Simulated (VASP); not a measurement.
# CdS (F-43m) in VASP: a series of runs

Runs on CdS. Level: PBE. Tasks: single point, relaxation of cell and atoms.

Program: VASP 6.6.1. These are calculated values, not measurements. Logs are shortened: lines on timing, memory, paths and dates and some standing lists are left out, and cuts for length are marked.

## Step 1: The cell of the first run

The structure is cubic, space group F-43m (No. 216). The conventional cell has a = 5.927 Å, b = 5.927 Å, c = 5.927 Å, α = 90.00°, β = 90.00°, γ = 90.00°. Cd (site symmetry -43m) has 4 S at 2.57 Å within 3.4 Å. S (site symmetry -43m) has 4 Cd at 2.57 Å within 3.4 Å.

## Step 2: Single point, PBE

The input, INCAR:

```
SYSTEM = CdS
PREC = Accurate ; ENCUT = 500
EDIFF = 1E-6 ; ISMEAR = 0
SIGMA = 0.01 ; LREAL = .False.
LASPH = .True. ; NELM = 120
ALGO = Normal ; ISIF = 2
LWAVE = .False. ; LCHARG = .False.
GGA = PE ; NBANDS = 16
GGA_COMPAT = .False.
```

The input, KPOINTS:

```
regular mesh
0
Gamma
  8 8 8
  0 0 0
```

The input, POSCAR:

```
CdS
1.0
    0.0000000000      2.9633842149      2.9633842149
    2.9633842149      0.0000000000      2.9633842149
    2.9633842149      2.9633842149      0.0000000000
Cd S
1 1
Direct
    0.0000000000      0.0000000000      0.0000000000
    0.2500000000      0.2500000000      0.2500000000
```

Potentials or basis: VASP PAW PBE potentials, release 64 (Cd, S).

Started as:

```sh
$ cat potpaw_PBE.64/Cd/POTCAR potpaw_PBE.64/S/POTCAR > POTCAR
$ mpirun -np 1 vasp_std > vasp.out
```

OUTCAR:

```text
SYSTEM = CdS
   PREC = Accurate
   ENCUT = 500
   EDIFF = 1E-6
   ISMEAR = 0
   LREAL = .False.
   LASPH = .True.
   NELM = 120
   ISIF = 2
   GGA = PE

 ion  position               nearest neighbor table
   1  0.000  0.000  0.000-   2 2.57   2 2.57   2 2.57   2 2.57
   2  0.250  0.250  0.250-   1 2.57   1 2.57   1 2.57   1 2.57

  LATTYP: Found a face centered cubic cell.
 ALAT       =     5.9267684298

  Lattice vectors:

 A1 = (   0.0000000000,   2.9633842149,   2.9633842149)
 A2 = (   2.9633842149,   0.0000000000,   2.9633842149)
 A3 = (   2.9633842149,   2.9633842149,   0.0000000000)

Analysis of symmetry for initial positions (statically):
=====================================================================
 Subroutine PRICEL returns:
 Original cell was already a primitive cell.

 Routine SETGRP: Setting up the symmetry group for a
 face centered cubic supercell.

 Subroutine GETGRP returns: Found 24 space group operations
 (whereof 24 operations were pure point group operations)
 out of a pool of 48 trial point group operations.

The static configuration has the point symmetry T_d .

Analysis of symmetry for dynamics (positions and initial velocities):
=====================================================================
 Subroutine PRICEL returns:
 Original cell was already a primitive cell.

 Routine SETGRP: Setting up the symmetry group for a
 face centered cubic supercell.

 Subroutine GETGRP returns: Found 24 space group operations
 (whereof 24 operations were pure point group operations)
 out of a pool of 48 trial point group operations.

The dynamic configuration has the point symmetry T_d .

 Subroutine INISYM returns: Found 24 space group operations
 (whereof 24 operations are pure point group operations),
 and found     1 'primitive' translations

----------------------------------------------------------------------------------------

                                     Primitive cell

  volume of cell :      52.0468

  direct lattice vectors                    reciprocal lattice vectors
     0.000000000  2.963384215  2.963384215    -0.168726012  0.168726012  0.168726012
     2.963384215  0.000000000  2.963384215     0.168726012 -0.168726012  0.168726012
     2.963384215  2.963384215  0.000000000     0.168726012  0.168726012 -0.168726012

  length of vectors
     4.190858147  4.190858147  4.190858147     0.292242025  0.292242025  0.292242025

  position of ions in fractional coordinates (direct lattice)
     0.000000000  0.000000000  0.000000000
     0.250000000  0.250000000  0.250000000

  ion indices of the primitive-cell ions
   primitive index   ion index
                 1           1
                 2           2

----------------------------------------------------------------------------------------

 KPOINTS: regular mesh

Automatic generation of k-mesh.
 Grid dimensions read from file:
 generate k-points for:    8    8    8

 Generating k-lattice:

  Cartesian coordinates                     Fractional coordinates (reciprocal lattice)
    -0.021090751  0.021090751  0.021090751     0.125000000  0.000000000  0.000000000
     0.021090751 -0.021090751  0.021090751     0.000000000  0.125000000  0.000000000
     0.021090751  0.021090751 -0.021090751     0.000000000  0.000000000  0.125000000

  Length of vectors
     0.036530253  0.036530253  0.036530253

  Shift w.r.t. Gamma in fractional coordinates (k-lattice)
     0.000000000  0.000000000  0.000000000

 Subroutine IBZKPT returns following result:
 ===========================================

 Found     29 irreducible k-points:

 Following reciprocal coordinates:
            Coordinates               Weight
  0.000000  0.000000  0.000000      1.000000
  0.125000  0.000000  0.000000      8.000000
  0.250000  0.000000  0.000000      8.000000
  0.375000  0.000000  0.000000      8.000000
  0.500000  0.000000  0.000000      4.000000
  0.125000  0.125000  0.000000      6.000000
[... 16 lines left out ...]
  0.500000  0.250000  0.125000     48.000000
 -0.375000  0.250000  0.125000     24.000000
 [... further k-points ...]
   k-points           NKPTS =     29   k-points in BZ     NKDIM =     29   number of bands    NBANDS=     16
   number of dos      NEDOS =    301   number of ions     NIONS =      2
   total plane-waves  NPLWV =  32768
   dimension x,y,z NGX =    32 NGY =   32 NGZ =   32
   dimension x,y,z NGXF=    64 NGYF=   64 NGZF=   64
   ions per type =               1   1
   NGX,Y,Z   is equivalent  to a cutoff of  12.69, 12.69, 12.69 a.u.
   NGXF,Y,Z  is equivalent  to a cutoff of  25.39, 25.39, 25.39 a.u.
 SYSTEM =  CdS
   PREC   = accura    normal or accurate (medium, high low for compatibility)
   ISTART =      0    job   : 0-new  1-cont  2-samecut
   ICHARG =      2    charge: 1-file 2-atom 10-const
   ISPIN  =      1    spin polarized calculation?
   LNONCOLLINEAR =      F non collinear calculations
   LSORBIT =      F    spin-orbit coupling
   LASPH  =      T    aspherical Exc in radial PAW
   ENCUT  =  500.0 eV  36.75 Ry    6.06 a.u.   7.64  7.64  7.64*2*pi/ulx,y,z
   NELM   =    120;   NELMIN=  2; NELMDL= -5     # of ELM steps
   EDIFF  = 0.1E-05   stopping-criterion for ELM
   LREAL  =      F    real-space projection
   EDIFFG = 0.1E-04   stopping-criterion for IOM
   NSW    =      0    number of steps for IOM
   IBRION =     -1    ionic relax: 0-MD 1-quasi-New 2-CG
   NFREE  =      0    steps in history (QN), initial steepest desc. (CG)
   ISIF   =      2    stress and relaxation
   ISYM   =      2    0-nonsym 1-usesym 2-fastsym
   POTIM  = 0.5000    time-step for ionic-motion
   TEBEG  =    0.0;   TEEND  =   0.0 temperature during run
   PSTRESS=    0.0 pullay stress
   NELECT =      18.0000    total number of electrons
   NUPDOWN=      -1.0000    fix difference up-down
   EMIN   =  10.00;   EMAX   =-10.00  energy-range for DOS
   EFERMI =   0.00;   METHOD = LEGACY
   ISMEAR =     0;   SIGMA  =   0.01  broadening in eV -4-tet -1-fermi 0-gaus
   EFERMI_NEDOS =   21; number of points for ismear=-14 and -15
   IALGO  =     38    algorithm
   IMIX   =      4    mixing-type and parameters
     AMIX     =   0.40;   BMIX     =  1.00
     AMIX_MAG =   1.60;   BMIX_MAG =  1.00
  volume/ion in A,a.u.               =      26.02       175.61
  Fermi-wavevector in a.u.,A,eV,Ry     =   1.149126  2.171534 17.966369  1.320491
  Thomas-Fermi vector in A             =   2.285797
   LORBIT       =      0    0 simple, 1 ext, 2 COOP (PROOUT), +10 PAW based schemes
   GGA     = PE    functional components
   LHFCALC =     F    Hartree Fock is set to
   AEXX    =    0.0000 exact exchange contribution
   IVDW    =     0    specifies the selected vdW correction
   LEPSILON=     F    determine dielectric tensor
   LRPA    =     F    only Hartree local field effects (RPA)
 non-spin polarized calculation
 Gauss-broadening in eV      SIGMA  =   0.01
  energy-cutoff  :      500.00
  volume of cell :       52.05
 maximum number of plane-waves:      1363
   NGX = 15   NGY = 15   NGZ = 15

 number of electron      18.0000001 magnetization

 Free energy of the ion-electron system (eV)
  ---------------------------------------------------
  ext. energy  EPLUGINS =         0.00000000
  ---------------------------------------------------
  free energy    TOTEN  =        -6.14711883 eV

  energy without entropy =       -6.14711883  energy(sigma->0) =       -6.14711883

 E-fermi :   0.9745     XC(G=0):  -8.9275

 val. band max:        0.9168204428   @ k =   0.0000   0.0000   0.0000
 cond. band min:       1.9601258004   @ k =   0.0000   0.0000   0.0000
 fundamental gap:      1.0433053576
 Fermi energy:         0.9744772382

 k-point     1 :       0.0000    0.0000    0.0000
  band No.  band energies     occupation
      1     -11.1712      2.00000
      2      -6.6512      2.00000
      3      -6.6512      2.00000
      4      -6.6512      2.00000
      5      -6.2340      2.00000
      6      -6.2340      2.00000
[... 8 lines left out ...]
     15      12.3223      0.00000
     16      12.3223      0.00000

 k-point     2 :       0.1250    0.0000    0.0000
  band No.  band energies     occupation
      1     -11.1153      2.00000
      2      -6.6314      2.00000
      3      -6.6314      2.00000
      4      -6.5995      2.00000
      5      -6.2348      2.00000
      6      -6.2348      2.00000
[... 8 lines left out ...]
     15      11.7439      0.00000
     16      12.7122      0.00000

 k-point     3 :       0.2500    0.0000    0.0000
  band No.  band energies     occupation
      1     -10.9800      2.00000
      2      -6.5885      2.00000
      3      -6.5885      2.00000
      4      -6.4202      2.00000
      5      -6.2300      2.00000
      6      -6.2300      2.00000
[... 8 lines left out ...]
     15      11.5113      0.00000
     16      12.1293      0.00000

 k-point     4 :       0.3750    0.0000    0.0000
  band No.  band energies     occupation
      1     -10.8449      2.00000
      2      -6.5555      2.00000
      3      -6.5555      2.00000
      4      -6.2127      2.00000
      5      -6.2127      2.00000
      6      -6.1070      2.00000
[... 8 lines left out ...]
     15      12.3294      0.00000
     16      12.3294      0.00000
[... 324 lines left out ...]
 k-point    22 :       0.3750    0.2500    0.1250
  band No.  band energies     occupation
      1     -10.8808      2.00000
      2      -6.5416      2.00000
      3      -6.5193      2.00000
      4      -6.3637      2.00000
      5      -6.2239      2.00000
      6      -6.1776      2.00000
[... 8 lines left out ...]
     15      12.8217      0.00000
     16      14.6131      0.00000

 k-point    23 :       0.5000    0.2500    0.1250
  band No.  band energies     occupation
      1     -10.7745      2.00000
      2      -6.5105      2.00000
      3      -6.4881      2.00000
      4      -6.2868      2.00000
      5      -6.2042      2.00000
      6      -5.9629      2.00000
[... 8 lines left out ...]
     15      13.5282      0.00000
     16      13.8887      0.00000

 k-point    24 :      -0.3750    0.2500    0.1250
  band No.  band energies     occupation
      1     -10.7311      2.00000
      2      -6.5060      2.00000
      3      -6.4736      2.00000
      4      -6.2545      2.00000
      5      -6.2102      2.00000
      6      -5.7943      2.00000
[... 8 lines left out ...]
     15      13.0867      0.00000
     16      13.9296      0.00000

 [... further k-points ...]

------------------------ aborting loop because EDIFF is reached ----------------------------------------

  FORCE on cell =-STRESS in cart. coord.  units (eV):
  Direction    XX          YY          ZZ          XY          YZ          ZX
  --------------------------------------------------------------------------------------
  -------------------------------------------------------------------------------------
  Total        0.0910401      0.0910401      0.0910401      0.0000000      0.0000000      0.0000000
  in kB        2.8025233      2.8025233      2.8025233      0.0000000      0.0000000      0.0000000
  external PRESSURE =       2.8025233 kB  Pullay stress =       0.0000000 kB

 VOLUME and BASIS-vectors are now :
 -----------------------------------------------------------------------------
  energy-cutoff  :      500.00
  volume of cell :       52.05
      direct lattice vectors                 reciprocal lattice vectors
     0.000000000  2.963384215  2.963384215    -0.168726012  0.168726012  0.168726012
     2.963384215  0.000000000  2.963384215     0.168726012 -0.168726012  0.168726012
     2.963384215  2.963384215  0.000000000     0.168726012  0.168726012 -0.168726012

 POSITION                                       TOTAL-FORCE (eV/Angst)
 -----------------------------------------------------------------------------------
      0.00000      0.00000      0.00000        -0.000000     -0.000000     -0.000000
      1.48169      1.48169      1.48169         0.000000      0.000000      0.000000
 -----------------------------------------------------------------------------------
    total drift:                               -0.000000     -0.000000      0.000000

  FREE ENERGIE OF THE ION-ELECTRON SYSTEM (eV)
  ---------------------------------------------------
  free  energy   TOTEN  =        -6.1471188278 eV

  energy  without entropy=       -6.1471188278  energy(sigma->0) =       -6.14711883
```

Wall time 21 s (1 thread of Intel Xeon 8481C, shared host); peak memory 0.18 GiB.

What came out:

* Free energy: -6.1471 eV
* Pressure: 0.3 GPa
* Band gap on the k mesh: 1.04 eV

Levels at points of the mesh, in eV from the valence-band top:
| k point | band 5 | band 6 | band 7 | band 8 | band 9 | band 10 | band 11 | band 12 | band 13 | band 14 |
| --- | --- | --- | --- | --- | --- | --- | --- | --- | --- | --- |
| (0.00, 0.00, 0.00) | -7.15 | -7.15 | 0.00 | 0.00 | 0.00 | 1.04 | 6.55 | 6.55 | 6.55 | 11.18 |
| (0.50, 0.00, 0.00) | -7.12 | -6.81 | -4.12 | -0.68 | -0.68 | 2.94 | 7.01 | 7.01 | 7.33 | 10.94 |
| (0.50, 0.50, 0.00) | -7.08 | -6.75 | -3.75 | -1.72 | -1.72 | 3.63 | 4.28 | 9.04 | 10.49 | 10.49 |

## Step 3: Single point, PBE

The input, INCAR:

```
SYSTEM = CdS
PREC = Accurate ; ENCUT = 500
EDIFF = 1E-6 ; ISMEAR = 0
SIGMA = 0.02 ; LREAL = .FALSE.
LASPH = .TRUE. ; NELM = 120
ALGO = Normal ; ISIF = 2
LWAVE = .FALSE. ; LCHARG = .FALSE.
GGA = PE ; NBANDS = 16
GGA_COMPAT = .FALSE.
```

The input, KPOINTS:

```
Automatic mesh
0
G
  8 8 8
  0 0 0
```

POSCAR is that of step 2.

Potentials or basis: VASP PAW PBE potentials, release 64 (Cd, S).

Started as:

```sh
$ cat potpaw_PBE.64/Cd/POTCAR potpaw_PBE.64/S/POTCAR > POTCAR
$ mpirun -np 1 vasp_std > vasp.out
```

It took 16 s on 1 thread of Intel Xeon 8481C, shared host; peak memory 0.18 GiB.

It converged, with:

- Free energy: -6.1471 eV
- Pressure: 0.3 GPa
- Band gap on the k mesh: 1.04 eV

Levels at points of the mesh, in eV from the valence-band top:
```
           k point  band 7  band 8  band 9  band 10  band 11  band 12
(0.00, 0.00, 0.00)    0.00    0.00    0.00     1.04     6.55     6.55
(0.50, 0.00, 0.00)   -4.12   -0.68   -0.68     2.94     7.01     7.01
(0.50, 0.50, 0.00)   -3.75   -1.72   -1.72     3.63     4.28     9.04
```

## Step 4: Relaxation of cell and atoms, PBE

This run uses another cell than the first one, of 24.71 Å³/atom.

The input, INCAR:

```
SYSTEM = CdS
ALGO = Normal
EDIFF = 1E-7
EDIFFG = -0.002
ENCUT = 500
GGA = PE
GGA_COMPAT = .False.
IBRION = 2
ISIF = 3
ISMEAR = 0
LASPH = .True.
LCHARG = .False.
LREAL = .False.
LWAVE = .False.
NELM = 120
NELMIN = 4
NSW = 100
PREC = Accurate
SIGMA = 0.02
```

The input, KPOINTS:

```
k-points
0
Gamma
  8 8 8
  0 0 0
```

The input, POSCAR:

```
CdS
1.0
    0.0000000000      2.9125000000      2.9125000000
    2.9125000000      0.0000000000      2.9125000000
    2.9125000000      2.9125000000      0.0000000000
Cd S
1 1
Direct
    0.0000000000      0.0000000000      0.0000000000
    0.2500000000      0.2500000000      0.2500000000
```

Started as:

```sh
$ cat potpaw_PBE.64/Cd/POTCAR potpaw_PBE.64/S/POTCAR > POTCAR
$ mpirun -np 1 vasp_std > vasp.out
```

It took 35 s on 1 thread of Intel Xeon 8481C, shared host; peak memory 0.18 GiB.

It converged, with:

* Free energy: -6.1466 eV
* Relaxed volume: 26.14 Å³/atom
* Relaxed cell: a = 4.197 Å, b = 4.197 Å, c = 4.197 Å, α = 60.00°, β = 60.00°, γ = 60.00°
* Space group after relaxing (to 0.1 Å): F-43m (No. 216)
* Energy gained by relaxing: 14.9 meV/atom
* Ionic steps: 5
* Pressure after relaxing: 0.0 GPa
* Band gap on the k mesh: 1.03 eV

The path:
```
step  energy change (eV)  largest force (eV/Å)  pressure (GPa)  volume (Å³)
   1              0.0000                0.0000            3.48        49.41
   2             -0.0262                0.0000           -1.04        53.35
   3             -0.0297                0.0000            0.01        52.29
   4             -0.0297                0.0000           -0.05        52.34
   5             -0.0297                0.0000            0.01        52.29
```

Final structure:
```cif
data_structure
_symmetry_space_group_name_H-M 'P 1'
_symmetry_Int_Tables_number 1
_cell_length_a 4.1973
_cell_length_b 4.1973
_cell_length_c 4.1973
_cell_angle_alpha 60.000
_cell_angle_beta 60.000
_cell_angle_gamma 60.000
_cell_volume 52.29
loop_
_atom_site_label
_atom_site_type_symbol
_atom_site_fract_x
_atom_site_fract_y
_atom_site_fract_z
_atom_site_occupancy
Cd1 Cd 0.00000 0.00000 0.00000 1
S1 S 0.25000 0.25000 0.25000 1
```

Levels at points of the mesh, in eV from the valence-band top:
```csv
k point,band 5,band 6,band 7,band 8,band 9,band 10,band 11,band 12,band 13
"(0.00, 0.00, 0.00)",-7.14,-7.14,0.00,0.00,0.00,1.03,6.55,6.55,6.55
"(0.50, 0.00, 0.00)",-7.11,-6.81,-4.09,-0.68,-0.68,2.93,7.00,7.00,7.32
"(0.50, 0.50, 0.00)",-7.07,-6.75,-3.73,-1.70,-1.70,3.64,4.27,9.02,10.47
```

## Step 5: The runs side by side

```tsv
task	cell	smearing	gap on the mesh (eV)	pressure (GPa)
single point	a = 4.191 Å, angles 60.0°, 2 atoms	gaussian 0.01 eV	1.04	0.3
single point	a = 4.191 Å, angles 60.0°, 2 atoms	gaussian 0.02 eV	1.04	0.3
relaxation of cell and atoms	relaxed from a = 4.119 Å, angles 60.0°, 2 atoms	gaussian 0.02 eV	1.03	0.0
```

Alike in all rows: level PBE; potentials or basis VASP PAW PBE potentials, release 64 (Cd, S); no spin polarisation; k mesh 8 × 8 × 8; cutoff (eV) 500.

Total energies depend on the potentials used, so only differences within one code and one set of settings carry meaning.
